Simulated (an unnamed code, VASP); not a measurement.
# One calculation of TiAl, two programs

```
CELL_PARAMETERS angstrom
0.00000 -3.15608 0.00000
0.00000 0.00000 -3.15608
9.46823 -0.26301 -0.26301
ATOMIC_POSITIONS crystal
Ti 0.93750 0.93750 0.75000
Ti 0.99306 0.99306 0.08333
Ti 0.96528 0.96528 0.41667
Al 0.42361 0.42361 0.91667
Al 0.47917 0.47917 0.25000
Al 0.45139 0.45139 0.58333
```

Alike in both runs: task single point; functional PBEsol; k mesh 14 × 14 × 5; occupations gaussian, width 0.15 eV; no spin polarisation.

```csv
,VASP,unnamed code
version,VASP 6.6.1,unnamed code
potentials or method,"VASP PAW PBE potentials, release 64 (Ti_sv, Al)","scalar-relativistic, plane waves, PAW"
plane-wave cutoff (eV),520,520
valence electrons in the cell,45,45
```

VASP gave:

```
gap on the k mesh at the Fermi level (eV)                     : none
pressure (GPa)                                                : 1.1
traceless stress, the component that is largest in VASP (GPa) : 2.50
rms of the force components (eV/Å)                            : 0.512
```

Question: Which values does the unnamed code return?

Answer: gap on the k mesh at the Fermi level (eV): none; pressure (GPa): 1.0; traceless stress, the component that is largest in VASP (GPa): 2.49; rms of the force components (eV/Å): 0.511.

VASP's potentials were made for PBE, not for PBEsol, and the unnamed code warns of the same on its side. Atom by atom the forces differ by 0.001 eV/Å (rms over components). A gap of «none» marks a metal or a gap that the smearing closes. The functional is the same, so the differences come from potentials, cutoffs and numerics.

Cost of the runs:

|  | VASP | unnamed code |
| --- | --- | --- |
| wall time | not given | 58 s |
| run on | 1 core | 2 threads |
| processor | Intel Xeon Platinum 8259CL (Skylake/Cascade Lake) | Arm Neoverse V1 |
| launch command | `mpirun -np 1 vasp_std > vasp.out` | `dft run input.yaml --threads 2 --pin off --max-ram 4096MiB --backend cpu --events-out ev --progress --plain --runs-dir out` |

Each run was timed once on a shared host, so it is rough. A time includes anything else that the run computed. The unnamed code was a development build. These times show the scale of the cost.
